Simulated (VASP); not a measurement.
# BP2 (I4/mcm) in VASP: relaxation of cell and atoms with PBE

Aim: the relaxation of cell and atoms of BP2 with PBE.

Everything below comes from runs of VASP 6.6.1. Logs are shortened: lines on timing, memory, paths and dates and some standing lists are left out, and cuts for length are marked.

### Step 1. The cell of the first run

It takes space group I4/mcm (No. 140, tetragonal). The conventional cell has a = 6.301 Å, b = 6.301 Å, c = 5.644 Å, α = 90.00°, β = 90.00°, γ = 90.00°. Within 3.6 Å of B (site symmetry 422) lie 8 P at 2.71 Å and 2 B at 2.82 Å. P (site symmetry m2m) has 4 B at 2.71 Å and 11 P at 3.10 to 3.61 Å within 3.7 Å.

The cell was generated, and may not be a known phase.

### Step 2. Relaxation of cell and atoms, PBE

Contents of INCAR:

```
PREC     = Accurate       # precision mode
ENCUT    = 500            # plane-wave cutoff, eV
EDIFF    = 1E-7           # SCF threshold, eV
ISMEAR   = 0              # smearing method
SIGMA    = 0.2            # smearing width, eV
LREAL    = F              # projectors in reciprocal space
LASPH    = T              # aspherical terms in the spheres
NELM     = 120            # most SCF steps
ALGO     = Normal         # electronic algorithm
ISIF     = 3              # what is computed and relaxed
LWAVE    = F              # write WAVECAR
LCHARG   = F              # write CHGCAR
GGA      = PE             # functional
IBRION   = 2              # ionic algorithm
NSW      = 36             # ionic steps
EDIFFG   = -0.08          # ionic threshold
GGA_COMPAT= F            
NELMIN   = 4
```

Contents of KPOINTS:

```
Automatic mesh
0
Gamma
  4 4 4
```

Contents of POSCAR:

```
BP2
1.0
   -3.1503967800      3.1503967800      2.8218896300
    3.1503967800     -3.1503967800      2.8218896300
    3.1503967800      3.1503967800     -2.8218896300
B P
2 4
Direct
    0.7500000000      0.7500000000      0.0000000000
    0.2500000000      0.2500000000      0.0000000000
    0.3215873500      0.8215873500      0.1431747100
    0.1784126500      0.3215873500      0.5000000000
    0.6784126500      0.1784126500      0.8568252900
    0.8215873500      0.6784126500      0.5000000000
```

Potentials or basis: VASP PAW PBE potentials, release 64 (B, P).

Started as:

```
> cat potpaw_PBE.64/B/POTCAR potpaw_PBE.64/P/POTCAR > POTCAR
> mpirun -np 1 vasp_std > vasp.out
```

OUTCAR:

```text
PREC = Accurate
   ENCUT = 500
   EDIFF = 1E-7
   ISMEAR = 0
   LREAL = F
   LASPH = T
   NELM = 120
   ISIF = 3
   GGA = PE
   IBRION = 2
   NSW = 36
   EDIFFG = -0.08
   NELMIN = 4

 ion  position               nearest neighbor table
   1  0.750  0.750  0.000-
   2  0.250  0.250  0.000-
   3  0.322  0.822  0.143-
   4  0.178  0.322  0.500-
   5  0.678  0.178  0.857-
   6  0.822  0.678  0.500-

  LATTYP: Found a body centered tetragonal cell.
 ALAT       =     6.3007935600
 C/A-ratio  =     0.8957251505

  Lattice vectors:

 A1 = (  -3.1503967800,   3.1503967800,   2.8218896300)
 A2 = (   3.1503967800,  -3.1503967800,   2.8218896300)
 A3 = (   3.1503967800,   3.1503967800,  -2.8218896300)

Analysis of symmetry for initial positions (statically):
=====================================================================
 Subroutine PRICEL returns:
 Original cell was already a primitive cell.

 Routine SETGRP: Setting up the symmetry group for a
 body centered tetragonal supercell.

 Subroutine GETGRP returns: Found 16 space group operations
 (whereof  8 operations were pure point group operations)
 out of a pool of 16 trial point group operations.

The static configuration has the point symmetry C_4h.
 The point group associated with its full space group is D_4h.

Analysis of symmetry for dynamics (positions and initial velocities):
=====================================================================
 Subroutine PRICEL returns:
 Original cell was already a primitive cell.

 Routine SETGRP: Setting up the symmetry group for a
 body centered tetragonal supercell.

 Subroutine GETGRP returns: Found 16 space group operations
 (whereof  8 operations were pure point group operations)
 out of a pool of 16 trial point group operations.

The dynamic configuration has the point symmetry C_4h.
 The point group associated with its full space group is D_4h.

 Subroutine INISYM returns: Found 16 space group operations
 (whereof  8 operations are pure point group operations),
 and found     1 'primitive' translations

----------------------------------------------------------------------------------------

                                     Primitive cell

  volume of cell :     112.0290

  direct lattice vectors                    reciprocal lattice vectors
    -3.150396780  3.150396780  2.821889630     0.000000000  0.158710167  0.177186235
     3.150396780 -3.150396780  2.821889630     0.158710167  0.000000000  0.177186235
     3.150396780  3.150396780 -2.821889630     0.158710167  0.158710167  0.000000000

  length of vectors
     5.273808949  5.273808949  5.273808949     0.237873662  0.237873662  0.224450071

  position of ions in fractional coordinates (direct lattice)
     0.750000000  0.750000000  0.000000000
     0.250000000  0.250000000  0.000000000
     0.321587350  0.821587350  0.143174710
     0.178412650  0.321587350  0.500000000
     0.678412650  0.178412650  0.856825290
     0.821587350  0.678412650  0.500000000

  ion indices of the primitive-cell ions
   primitive index   ion index
                 1           1
                 2           2
                 3           3
                 4           4
                 5           5
                 6           6

----------------------------------------------------------------------------------------

 KPOINTS: Automatic mesh

Automatic generation of k-mesh.
 Grid dimensions read from file:
 generate k-points for:    4    4    4

 Generating k-lattice:

  Cartesian coordinates                     Fractional coordinates (reciprocal lattice)
     0.000000000  0.039677542  0.044296559     0.250000000  0.000000000 -0.000000000
     0.039677542  0.000000000  0.044296559     0.000000000  0.250000000 -0.000000000
     0.039677542  0.039677542  0.000000000     0.000000000  0.000000000  0.250000000

  Length of vectors
     0.059468416  0.059468416  0.056112518

  Shift w.r.t. Gamma in fractional coordinates (k-lattice)
     0.000000000  0.000000000  0.000000000

 Subroutine IBZKPT returns following result:
 ===========================================

 Found     13 irreducible k-points:

 Following reciprocal coordinates:
            Coordinates               Weight
  0.000000  0.000000  0.000000      1.000000
  0.250000  0.000000  0.000000      8.000000
  0.500000  0.000000  0.000000      4.000000
  0.250000  0.250000  0.000000      8.000000
  0.500000  0.250000 -0.000000     16.000000
 -0.250000  0.250000  0.000000      4.000000
  0.500000  0.500000  0.000000      2.000000
  0.250000  0.250000  0.250000      2.000000
 -0.250000  0.250000  0.250000      4.000000
  0.500000  0.500000  0.250000      4.000000
 -0.250000  0.500000  0.250000      8.000000
 -0.250000 -0.250000  0.250000      2.000000
  0.500000  0.500000  0.500000      1.000000
   k-points           NKPTS =     13   k-points in BZ     NKDIM =     13   number of bands    NBANDS=     17
   number of dos      NEDOS =    301   number of ions     NIONS =      6
   total plane-waves  NPLWV =  64000
   dimension x,y,z NGX =    40 NGY =   40 NGZ =   40
   dimension x,y,z NGXF=    80 NGYF=   80 NGZF=   80
   ions per type =               2   4
   NGX,Y,Z   is equivalent  to a cutoff of  12.61, 12.61, 12.61 a.u.
   NGXF,Y,Z  is equivalent  to a cutoff of  25.22, 25.22, 25.22 a.u.
 SYSTEM =  unknown system
   PREC   = accura    normal or accurate (medium, high low for compatibility)
   ISTART =      0    job   : 0-new  1-cont  2-samecut
   ICHARG =      2    charge: 1-file 2-atom 10-const
   ISPIN  =      1    spin polarized calculation?
   LNONCOLLINEAR =      F non collinear calculations
   LSORBIT =      F    spin-orbit coupling
   LASPH  =      T    aspherical Exc in radial PAW
   ENCUT  =  500.0 eV  36.75 Ry    6.06 a.u.   9.62  9.62  9.62*2*pi/ulx,y,z
   NELM   =    120;   NELMIN=  4; NELMDL= -5     # of ELM steps
   EDIFF  = 0.1E-06   stopping-criterion for ELM
   LREAL  =      F    real-space projection
   EDIFFG = -.8E-01   stopping-criterion for IOM
   NSW    =     36    number of steps for IOM
   IBRION =      2    ionic relax: 0-MD 1-quasi-New 2-CG
   NFREE  =      1    steps in history (QN), initial steepest desc. (CG)
   ISIF   =      3    stress and relaxation
   ISYM   =      2    0-nonsym 1-usesym 2-fastsym
   POTIM  = 0.5000    time-step for ionic-motion
   TEBEG  =    0.0;   TEEND  =   0.0 temperature during run
   PSTRESS=    0.0 pullay stress
   NELECT =      26.0000    total number of electrons
   NUPDOWN=      -1.0000    fix difference up-down
   EMIN   =  10.00;   EMAX   =-10.00  energy-range for DOS
   EFERMI =   0.00;   METHOD = LEGACY
   ISMEAR =     0;   SIGMA  =   0.20  broadening in eV -4-tet -1-fermi 0-gaus
   EFERMI_NEDOS =   21; number of points for ismear=-14 and -15
   IALGO  =     38    algorithm
   IMIX   =      4    mixing-type and parameters
     AMIX     =   0.40;   BMIX     =  1.00
     AMIX_MAG =   1.60;   BMIX_MAG =  1.00
  volume/ion in A,a.u.               =      18.67       126.00
  Fermi-wavevector in a.u.,A,eV,Ry     =   1.006057  1.901171 13.771137  1.012150
  Thomas-Fermi vector in A             =   2.138775
   LORBIT       =      0    0 simple, 1 ext, 2 COOP (PROOUT), +10 PAW based schemes
   GGA     = PE    functional components
   LHFCALC =     F    Hartree Fock is set to
   AEXX    =    0.0000 exact exchange contribution
   IVDW    =     0    specifies the selected vdW correction
   LEPSILON=     F    determine dielectric tensor
   LRPA    =     F    only Hartree local field effects (RPA)
 conjugate gradient relaxation of ions
 non-spin polarized calculation
 Gauss-broadening in eV      SIGMA  =   0.20
  energy-cutoff  :      500.00
  volume of cell :      112.03
 maximum number of plane-waves:      2858
 NGX is ok and might be reduce to    40

--------------------------------------- Ionic step        1  -------------------------------------------

 number of electron      26.0000001 magnetization

 Free energy of the ion-electron system (eV)
  ---------------------------------------------------
  ext. energy  EPLUGINS =         0.00000000
  ---------------------------------------------------
  free energy    TOTEN  =       -23.87812457 eV

  energy without entropy =      -23.79589992  energy(sigma->0) =      -23.83701225

 E-fermi :   4.3904     XC(G=0):  -9.7870

 val. band max:        4.3758217362   @ k =   0.5000   0.5000   0.0000
 cond. band min:       4.4375330582   @ k =  -0.2500  -0.2500   0.2500
 fundamental gap:      0.0617113219
 Fermi energy:         4.3904061062

 k-point     1 :       0.0000    0.0000    0.0000
  band No.  band energies     occupation
      1      -8.2968      2.00000
      2      -4.5955      2.00000
      3      -4.0395      2.00000
      4      -4.0395      2.00000
      5      -0.1823      2.00000
      6      -0.0801      2.00000
[... 9 lines left out ...]
     16       5.4970      0.00000
     17       5.5767      0.00000

 k-point     2 :       0.2500    0.0000    0.0000
  band No.  band energies     occupation
      1      -7.8631      2.00000
      2      -4.9365      2.00000
      3      -4.7537      2.00000
      4      -4.4064      2.00000
      5      -1.4205      2.00000
      6      -1.1612      2.00000
[... 9 lines left out ...]
     16       5.4531      0.00000
     17       5.6719      0.00000
[... 400 lines left out ...]
 POSITION                                       TOTAL-FORCE (eV/Angst)
 -----------------------------------------------------------------------------------
      0.00000      0.00000      3.57964        -0.000000      0.000000      0.000000
      0.00000      0.00000      1.19321         0.000000     -0.000000      0.000000
      1.72193     -0.98251      2.38643         0.013721      0.013721      0.000000
      1.72193      0.98251      0.00000         0.013721     -0.013721     -0.000000
      0.98251      3.68695      0.00000        -0.013721     -0.013721     -0.000000
      0.98251      1.72193      2.38643        -0.013721      0.013721      0.000000
 -----------------------------------------------------------------------------------
    total drift:                                0.000000      0.000000     -0.000000

  FREE ENERGIE OF THE ION-ELECTRON SYSTEM (eV)
  ---------------------------------------------------
  free  energy   TOTEN  =       -27.9366402143 eV

  energy  without entropy=      -27.8913613506  energy(sigma->0) =      -27.91400078

--------------------------------------- Ionic step        6  -------------------------------------------

 number of electron      25.9999999 magnetization

 Free energy of the ion-electron system (eV)
  ---------------------------------------------------
  ext. energy  EPLUGINS =         0.00000000
  ---------------------------------------------------
  free energy    TOTEN  =       -27.94419388 eV

  energy without entropy =      -27.90071896  energy(sigma->0) =      -27.92245642

 E-fermi :   9.9530     XC(G=0): -11.7820

 val. band max:        9.9088899864   @ k =  -0.2500  -0.2500   0.2500
 cond. band min:       9.9654249517   @ k =   0.5000   0.5000   0.0000
 fundamental gap:      0.0565349654
 Fermi energy:         9.9530181590

 k-point     1 :       0.0000    0.0000    0.0000
  band No.  band energies     occupation
      1      -6.9717      2.00000
      2       0.5031      2.00000
      3       1.5163      2.00000
      4       1.5163      2.00000
      5       2.4028      2.00000
      6       3.1584      2.00000
[... 9 lines left out ...]
     16      11.5715      0.00000
     17      11.7921      0.00000

 k-point     2 :       0.2500    0.0000    0.0000
  band No.  band energies     occupation
      1      -6.3072      2.00000
      2      -1.1890      2.00000
      3      -0.4190      2.00000
      4       0.2802      2.00000
      5       1.6531      2.00000
      6       1.8820      2.00000
[... 9 lines left out ...]
     16      11.6613      0.00000
     17      12.0809      0.00000
[... 231 lines left out ...]
 VOLUME and BASIS-vectors are now :
 -----------------------------------------------------------------------------
  energy-cutoff  :      500.00
  volume of cell :       69.64
      direct lattice vectors                 reciprocal lattice vectors
    -2.713701660  2.713701660  2.364002269     0.000000000  0.184250173  0.211505719
     2.713701660 -2.713701660  2.364002269     0.184250173  0.000000000  0.211505719
     2.713701660  2.713701660 -2.364002269     0.184250173  0.184250173  0.000000000

 POSITION                                       TOTAL-FORCE (eV/Angst)
 -----------------------------------------------------------------------------------
      2.71370      2.71370      1.18200         0.000000     -0.000000     -0.000000
      2.71370      2.71370     -1.18200        -0.000000     -0.000000     -0.000000
      1.72878     -0.98492      2.36400        -0.001789     -0.001789      0.000000
      1.72878      0.98492      0.00000        -0.001789      0.001789     -0.000000
      0.98492      3.69862      0.00000         0.001789      0.001789     -0.000000
      0.98492      1.72878      2.36400         0.001789     -0.001789     -0.000000
 -----------------------------------------------------------------------------------
    total drift:                               -0.000000     -0.000000      0.000000

  FREE ENERGIE OF THE ION-ELECTRON SYSTEM (eV)
  ---------------------------------------------------
  free  energy   TOTEN  =       -27.9441938791 eV

  energy  without entropy=      -27.9007189588  energy(sigma->0) =      -27.92245642

 reached required accuracy - stopping structural energy minimisation
```

Wall time 63 s (1 thread of Intel Xeon 8481C, shared host); peak memory 0.24 GiB.

Results:

| Quantity | Value |
| --- | --- |
| Free energy | -27.9442 eV |
| Relaxed volume | 11.61 Å³/atom |
| Relaxed cell | a = 4.507 Å, b = 4.507 Å, c = 4.507 Å, α = 105.97°, β = 105.97°, γ = 116.74° |
| Space group after relaxing (to 0.1 Å) | I4/mcm (No. 140) |
| Energy gained by relaxing | 677.7 meV/atom |
| Ionic steps | 6 |
| Pressure after relaxing | 0.4 GPa |
| Band gap on the k mesh | zero (bands 13 and 14 overlap by 2.20 eV) |

Forces in eV/Å, atoms in the order of the input:
```
B    0.000  0.000  0.000
B    0.000  0.000  0.000
P   -0.002 -0.002  0.000
P   -0.002  0.002  0.000
P    0.002  0.002  0.000
P    0.002 -0.002  0.000
```

Stress tensor (GPa, compression positive):
```
 0.77  0.00  0.00
 0.00  0.77  0.00
 0.00  0.00 -0.24
```

The path:
| step | energy change (eV) | largest force (eV/Å) | pressure (GPa) | volume (Å³) |
| --- | --- | --- | --- | --- |
| 1 | 0.0000 | 0.5066 | -20.34 | 112.03 |
| 2 | -3.7803 | 0.0785 | -9.50 | 77.83 |
| 3 | -4.0170 | 0.0320 | -1.80 | 71.37 |
| 4 | -4.0228 | 0.0571 | 0.09 | 70.14 |
| 5 | -4.0585 | 0.0194 | 0.32 | 69.82 |
| 6 | -4.0661 | 0.0025 | 0.43 | 69.64 |

Final structure:
```
B P
1.0
    -2.71370    2.71370    2.36400
     2.71370   -2.71370    2.36400
     2.71370    2.71370   -2.36400
B P
2 4
Direct
  0.75000 0.75000 0.00000
  0.25000 0.25000 0.00000
  0.31853 0.81853 0.13706
  0.18147 0.31853 0.50000
  0.68147 0.18147 0.86294
  0.81853 0.68147 0.50000
```

Caveat: the k points lie up to 0.44 Å⁻¹ apart in the final cell, too coarse for converged energies and pressures of a metal; the volume moved by over 15 % at a fixed basis, so the end points are rough.

The gap in the log of VASP goes by the Fermi energy; the results here count the filled bands.